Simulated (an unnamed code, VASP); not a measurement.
**AlAs: VASP beside the unnamed code**

```
Al As
1.0
    -0.02387    2.84750    2.84750
     2.84750   -0.02387    2.84750
     2.84750    2.84750   -0.02387
Al As
1 1
Direct
  0.99939 0.99939 0.99939
  0.25061 0.25061 0.25061
```

Change from the starting cell: strained cell.

Alike in both runs: functional PBE; k mesh 9 × 9 × 9; occupations gaussian, width 0.02 eV; no spin polarisation.

The unnamed code relaxed the structure, and its values are those at the end. VASP's run is a single point on that final structure, the one shown.

```csv
,VASP,unnamed code
version,VASP 6.6.1,unnamed code
potentials or method,"VASP PAW PBE potentials, release 64 (Al, As), cutoff 500 eV","scalar-relativistic, plane waves, PAW"
valence electrons in the cell,8,18
```

|  | VASP | unnamed code | unnamed code less VASP |
| --- | --- | --- | --- |
| gap on the k mesh at the Fermi level (eV) | 1.48 | 1.49 | +0.010 |
| least direct gap on the mesh (eV) | 1.75 | 1.74 | -0.005 |
| pressure (GPa) | 0.5 | 0.3 | -0.16 |

VASP's potentials hold 8 valence electrons a cell and the unnamed code's 18, so a difference there can come from the potentials and not from the codes. The unnamed code's warnings: stress scf threshold loose.

How long it took:

|  | VASP | unnamed code |
| --- | --- | --- |
| wall time | not given | 3.6 s |
| run on | 1 core | 4 threads |
| processor | Intel Xeon 6975P-C (Granite Rapids) | Intel Xeon Platinum 8259CL (Skylake/Cascade Lake) |
| launch command | `mpirun -np 1 vasp_std > vasp.out` | `dft run input.yaml --threads 4 --pin off --max-ram 8192MiB --backend cpu --events-out ev --progress --plain --runs-dir out` |

Each run was timed once on a host shared with other jobs, which can slow it. The unnamed code's time covers its whole relaxation, of 3 steps. The unnamed code was a development build.
